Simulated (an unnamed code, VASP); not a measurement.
## Cr in VASP and in the unnamed code

INCAR

```
  PREC = Accurate
  ENCUT = 520
  EDIFF = 1E-7
  ISMEAR = -1
  SIGMA = 0.05
  LREAL = F
  LASPH = T
  NELM = 150
  ALGO = Normal
  ISIF = 2
  LWAVE = F
  LCHARG = F
  ISPIN = 2
  MAGMOM = 1.5 1.5 1.5
  LORBIT = 11
  LMAXMIX = 4
  GGA = RE
  NBANDS = 29
```

File KPOINTS:

```
regular mesh
0
Gamma
  11 11 18
```

POSCAR

```
Cr
1.0
    4.2546343091      0.0000000000      0.0000000000
   -2.1273171545      3.6846213955      0.0000000000
    0.0000000000      0.0000000000      2.3000869987
Cr
3
Direct
    0.0000000000      1.0000000000      0.0000000000
    0.3333333333      0.6666666667      0.5000000000
    0.6666666667      0.3333333333      0.5000000000
```

Input for the unnamed code:

```yaml
crystal:
  lattice:
    - [4.2546343091, 0.0, 0.0]
    - [-2.1273171545, 3.6846213955, 0.0]
    - [0.0, 0.0, 2.3000869987]
  atoms:
    - { symbol: Cr, position: [0.0, 1.0, 0.0], spin: 1.5 }
    - { symbol: Cr, position: [0.3333333333, 0.6666666667, 0.5], spin: 1.5 }
    - { symbol: Cr, position: [0.6666666667, 0.3333333333, 0.5], spin: 1.5 }
hamiltonian:
  xc: revpbe
  pseudopotentials:
    kind: paw
    paw:
      Cr: "pseudopotentials/Cr.paw"
basis:
  ecutwfc: 420
  fft_grid_basis: typed
kpoints:
  mp_grid: { grid: [11, 11, 18], shift: [0, 0, 0] }
magnetization:
  spin_polarized: true
scf:
  occupations: { method: fermi_dirac, width: 0.05 }
```

Alike in both runs: task single point; functional revPBE; k mesh 11 × 11 × 18; occupations fermi-dirac, width 0.05 eV; collinear spin.

|  | VASP | unnamed code |
| --- | --- | --- |
| version | VASP 6.6.1 | unnamed code |
| potentials or method | VASP PAW PBE potentials, release 64 (Cr_pv) | plane waves (420 eV) with PAW, scalar-relativistic |
| plane-wave cutoff (eV) | 520 | 420 |
| valence electrons in the cell | 36 | 42 |

VASP gave:

```
net moment per atom (μB)                                      : 0.05
size of the moment on the site where the two differ most (μB) : 0.07
```

Task: What did the unnamed code give for the same quantities?

Result: net moment per atom (μB): 0.05; size of the moment on the site where the two differ most (μB): 0.06.

VASP's potentials were made for PBE, not for revPBE. Site moments also hang on the region over which each program counts them. The functional is the same, so the differences come from potentials, cutoffs and numerics. VASP's potentials hold 36 valence electrons a cell and the unnamed code's 42, so a difference there can come from the potentials and not from the codes. The unnamed code's warnings: seeded moment not kept.
